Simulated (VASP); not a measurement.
**Ag: single point with r2SCAN**

Crystal: Ag.

```
Ag
1.0
     2.96567    0.00000    0.00000
    -1.48283    2.56834    0.00000
     0.00000    0.00000    9.80609
Ag
4
Direct
  0.33333 0.66667 0.25000
  0.66667 0.33333 0.75000
  0.00000 0.00000 0.00000
  0.00000 0.00000 0.50000
```

This isn't the form of Ag at room conditions, which is fcc.

```json
{"Program": "VASP 6.6.1", "Task": "single point", "Functional": "r2SCAN", "Potentials or basis": "VASP PAW PBE potentials, release 64 (Ag)", "Cutoff": "520 eV", "k mesh": "14 × 14 × 4", "Occupations": "fermi-dirac, width 0.1 eV", "Spin": "no spin polarisation", "Dipole correction": "no", "Further INCAR settings": "ALGO = Normal; EDIFF = 1e-06; NBANDS = 30"}
```

The pressure is -6.2 GPa. The band gap on the k mesh is zero (bands 22 and 23 overlap by 6.17 eV).

Stress tensor (GPa, compression positive):
```
-5.83  0.00  0.00
 0.00 -5.83  0.00
 0.00  0.00 -6.86
```

Levels at points of the mesh, in eV from the Fermi level:
```
           k point  band 18  band 19  band 20  band 21  band 22  band 23  band 24  band 25  band 26  band 27
(0.00, 0.00, 0.00)    -3.79    -3.79    -3.63    -3.63    -3.29    -3.29    -0.16     3.06    10.59    10.60
(0.50, 0.00, 0.00)    -3.11    -3.10    -3.09     0.08     0.99     1.00     1.57     4.01     4.08     7.17
(0.00, 0.00, 0.50)    -3.95    -3.42    -3.42    -3.42    -3.42    -2.31    -2.31     6.00     6.00    15.15
(0.50, 0.00, 0.50)    -3.19    -3.10    -3.10     0.40     0.40     1.43     1.43     4.53     4.53     6.08
```

It took 3.4 min on 1 thread of Intel(R) Xeon(R) 6975P-C (Granite Rapids) (shared host), peak memory 0.28 GiB.

Caveat: the cell stands under tension; the PAW data sets were made with another functional, which shifts forces and pressure a little.
